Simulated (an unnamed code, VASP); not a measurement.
**EuOs: VASP beside the unnamed code**

```
Eu Os
1.0
     3.52228    0.00000    0.00000
     0.00000    3.52228    3.52228
     0.00000    0.00000    7.04456
Eu Os
2 2
Direct
  0.00000 0.00000 0.00000
  0.00000 0.00000 0.50000
  0.50000 0.50000 0.00000
  0.50000 0.50000 0.50000
```

Alike in both runs: task single point; functional PBE; k mesh 8 × 8 × 4; occupations gaussian, width 0.05 eV; collinear spin; Hubbard terms Eu f U = 6.0 eV.

```csv
,VASP,unnamed code
version,VASP 6.6.1,unnamed code
potentials or method,"VASP PAW PBE potentials, release 64 (Eu, Os)","scalar-relativistic, plane waves, PAW"
plane-wave cutoff (eV),520,420
valence electrons in the cell,50,66
```

```csv
,VASP,unnamed code,unnamed code less VASP
gap on the k mesh at the Fermi level (eV),none,none,-
pressure (GPa),-4.6,-0.7,+3.87
net moment per atom (μB),0.00,0.00,0.000
size of the moment on the site where the two differ most (μB),6.09,6.71,+0.626
```

Site moments also hang on the region over which each program counts them. The programs project onto different local orbitals, so the same U acts differently, and such runs can settle in different states. A gap of «none» marks a metal or a gap that the smearing closes. VASP's potentials hold 50 valence electrons a cell and the unnamed code's 66, so a difference there can come from the potentials and not from the codes. The unnamed code's warnings: filled band counts differ across k points, saved state not lowest.

Spin-orbit coupling is off throughout.

Cost of the runs:

|  | VASP | unnamed code |
| --- | --- | --- |
| wall time | not given | 17 s |
| run on | 1 core | 2 threads |
| processor | Intel Xeon Platinum 8488C (Sapphire Rapids) | Arm Neoverse V2 |
| launch command | `mpirun -np 1 vasp_std > vasp.out` | `dft run input.yaml --threads 2 --pin off --max-ram 2662MiB --backend cpu --events-out ev --progress --plain --runs-dir out` |

Each time is that of a single run on a host shared with other jobs, which can slow it. A time includes anything else that the run computed. The unnamed code was a development build. These times show the scale of the cost.
